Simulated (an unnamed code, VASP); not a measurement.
## GaN in VASP and in the unnamed code

Contents of POSCAR:

```
GaN
1.0
    3.0876054770      0.0000000000      0.0000000000
   -1.5438027385      2.6739447799      0.0000000000
    0.0000000000      0.0000000000      5.0280883552
Ga N
2 2
Direct
    0.3333333333      0.6666666667      0.9991101046
    0.6666666667      0.3333333333      0.4991101046
    0.3333333333      0.6666666667      0.3758898954
    0.6666666667      0.3333333333      0.8758898954
```

INCAR.step1

```
SYSTEM = GaN
PREC = Accurate ; ENCUT = 520
ISMEAR = 0 ; SIGMA = 0.05
LREAL = .False. ; LASPH = .True.
NELM = 60 ; NBANDS = 26
GGA = PE ; ALGO = Normal
EDIFF = 1E-4 ; LWAVE = .True.
LCHARG = .False.
```

The input INCAR.step2:

```
SYSTEM = GaN
PREC = Accurate ; ENCUT = 520
EDIFF = 1E-6 ; ISMEAR = 0
SIGMA = 0.05 ; LREAL = .False.
LASPH = .True. ; NELM = 60
ALGO = Normal ; ISIF = 2
LWAVE = .False. ; LCHARG = .True.
METAGGA = R2SCAN ; LMIXTAU = .True.
LELF = .True. ; LVHAR = .True.
NBANDS = 26 ; ISTART = 1
```

File KPOINTS:

```
regular mesh
0
Gamma
  12 12 6
  0 0 0
```

Input for the unnamed code:

```yaml
crystal:
  lattice:
    - [3.087605477, 0.0, 0.0]
    - [-1.5438027385, 2.6739447799, 0.0]
    - [0.0, 0.0, 5.0280883552]
  atoms:
    - { symbol: Ga, position: [0.3333333333, 0.6666666667, 0.9991101046] }
    - { symbol: Ga, position: [0.6666666667, 0.3333333333, 0.4991101046] }
    - { symbol: "N", position: [0.3333333333, 0.6666666667, 0.3758898954] }
    - { symbol: "N", position: [0.6666666667, 0.3333333333, 0.8758898954] }
basis:
  ecutwfc: 500
kpoints:
  mp_grid: { grid: [12, 12, 6] }
hamiltonian:
  xc: r2scan
scf:
  occupations: { method: gaussian, width: 0.05 }
output:
  forces: true
  stress: true
  eigenvalues: true
```

Change from the starting cell: strain -0.030 along x and y, -0.030 along z, atoms carried along.

Alike in both runs: task single point; functional r2SCAN; k mesh 12 × 12 × 6; occupations gaussian, width 0.05 eV; no spin polarisation.

|  | VASP | unnamed code |
| --- | --- | --- |
| version | VASP 6.6.1 | unnamed code |
| potentials or method | VASP PAW PBE potentials, release 64 (Ga_d, N) | scalar-relativistic, plane waves, PAW |
| plane-wave cutoff (eV) | 520 | 500 |
| valence electrons in the cell | 36 | 36 |

VASP gave:

- gap on the k mesh at the Fermi level (eV): 2.98
- least direct gap on the mesh (eV): 2.98
- pressure (GPa): 23.3
- traceless stress, the component that is largest in VASP (GPa): -0.11
- rms of the force components (eV/Å): 0.013

Q: Which values does the unnamed code return?

A: gap on the k mesh at the Fermi level (eV): 2.99; least direct gap on the mesh (eV): 2.99; pressure (GPa): 21.9; traceless stress, the component that is largest in VASP (GPa): -0.10; rms of the force components (eV/Å): 0.011.

VASP's potentials were made for PBE, not for r2SCAN. Atom by atom the forces differ by 0.002 eV/Å (rms over components).

Time and hardware:

|  | VASP | unnamed code |
| --- | --- | --- |
| wall time | not given | 5 s |
| run on | 1 core | 2 threads |
| processor | AMD EPYC 9R45 (Zen 5) | virtual AMD Turin (Zen 5) |
| launch command | `mpirun -np 1 vasp_std > vasp.out` | `dft run input.yaml --threads 2 --pin off --max-ram 5120MiB --backend cpu --events-out ev --progress --plain --runs-dir out` |

Each time is that of a single run on a shared host, so it is rough. A time includes anything else that the run computed. The unnamed code was a development build. These times show the scale of the cost.
